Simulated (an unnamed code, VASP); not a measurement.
LiMgBN2: VASP beside the unnamed code

```
CELL_PARAMETERS angstrom
-1.88510 1.88510 4.42852
1.88510 -1.88510 4.42852
1.88510 1.88510 -4.42852
ATOMIC_POSITIONS crystal
Li 0.25000 0.75000 0.50000
Mg 0.75000 0.25000 0.50000
B 0.50000 0.50000 0.00000
N 0.65089 0.65089 0.00000
N 0.34911 0.34911 0.00000
```

Alike in both runs: task single point; functional r2SCAN; k mesh 10 × 10 × 10; no spin polarisation.

```csv
,VASP,unnamed code
version,VASP 6.6.1,unnamed code
potentials or method,"VASP PAW PBE potentials, release 64 (Li_sv, Mg, B, N)","plane waves, PAW"
plane-wave cutoff (eV),520,500
occupations,"gaussian, width 0.01 eV",fixed
valence electrons in the cell,18,26
```

|  | VASP | unnamed code | unnamed code less VASP |
| --- | --- | --- | --- |
| gap on the k mesh at the Fermi level (eV) | 2.98 | 2.97 | -0.007 |
| rms of the force components (eV/Å) | 0.007 | 0.000 | -0.0069 |

VASP's potentials were made for PBE, not for r2SCAN. Atom by atom the forces differ by 0.007 eV/Å (rms over components). VASP's potentials hold 18 valence electrons a cell and the unnamed code's 26, so a difference there can come from the potentials and not from the codes.

Noted on VASP's run: the cutoff is under 1.25 times that of the potentials, so the pressure is a little rough.

Time and hardware:

|  | VASP | unnamed code |
| --- | --- | --- |
| wall time | not given | 11 s |
| run on | 1 core | 4 threads |
| processor | Intel Xeon 6975P-C (Granite Rapids) | Arm Neoverse V2 |
| launch command | `mpirun -np 1 vasp_std > vasp.out` | `dft run input.yaml --threads 4 --pin off --max-ram 4608MiB --backend cpu --events-out ev --progress --plain --runs-dir out` |

Each run was timed once on a host shared with other jobs, which can slow it. A run may also have computed things that aren't shown. The unnamed code was a development build. These times show the scale of the cost.
